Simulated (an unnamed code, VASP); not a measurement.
Two plane-wave programs on MgC

```xyz
8
Lattice="0.0002 0.0030 2.6184 1.4837 -5.5210 0.0058 5.4939 5.9934 -0.0063" Properties=species:S:1:pos:R:3 pbc="T T T"
Mg    1.5199   -3.9927    0.6587
Mg    3.5251    1.7645    0.6530
Mg    3.4526   -1.2891    1.9649
Mg    5.4579    4.4682    1.9593
C     2.0031   -0.1218    0.6545
C     5.4918    0.1141    0.6548
C     1.4860    0.3613    1.9632
C     4.9747    0.5972    1.9634
```

Change from the starting cell: CrB type (Cmcm, No. 63); cell x2, atoms moved at random (sigma 0.05 Å) and cell strained at random (1.5 %), then relaxed without symmetry.

Alike in both runs: functional PBE; k mesh 8 × 6 × 4; occupations gaussian, width 0.1 eV; no spin polarisation.

The unnamed code relaxed the structure, and its values are those at the end. VASP's run is a single point on that final structure, the one shown.

```csv
,VASP,unnamed code
version,VASP 6.6.1,unnamed code
potentials or method,"VASP PAW PBE potentials, release 64 (Mg_sv, C)","scalar-relativistic, plane waves, PAW"
plane-wave cutoff (eV),840,420
valence electrons in the cell,56,56
```

The unnamed code gave:

```
gap on the k mesh at the Fermi level (eV) : none
pressure (GPa)                            : 0.1
rms of the force components (eV/Å)        : 0.005
```

Problem. Estimate VASP's values.

Solution. gap on the k mesh at the Fermi level (eV): none; pressure (GPa): -0.1; rms of the force components (eV/Å): 0.005.

A gap of «none» marks a metal or a gap that the smearing closes.

How long it took:

|  | unnamed code | VASP |
| --- | --- | --- |
| wall time | 12 min | not given |
| run on | 1 thread | 1 core |
| processor | Arm Neoverse V2 | Intel Xeon 6975P-C (Granite Rapids) |
| launch command | `dft run input.yaml --threads 1 --pin off --max-ram 2560MiB --backend cpu --events-out ev --progress --plain --runs-dir out` | `mpirun -np 1 vasp_std > vasp.out` |

Each run was timed once on a shared host, so it is rough. The unnamed code's time covers its whole relaxation, of 29 steps. The unnamed code was a development build.
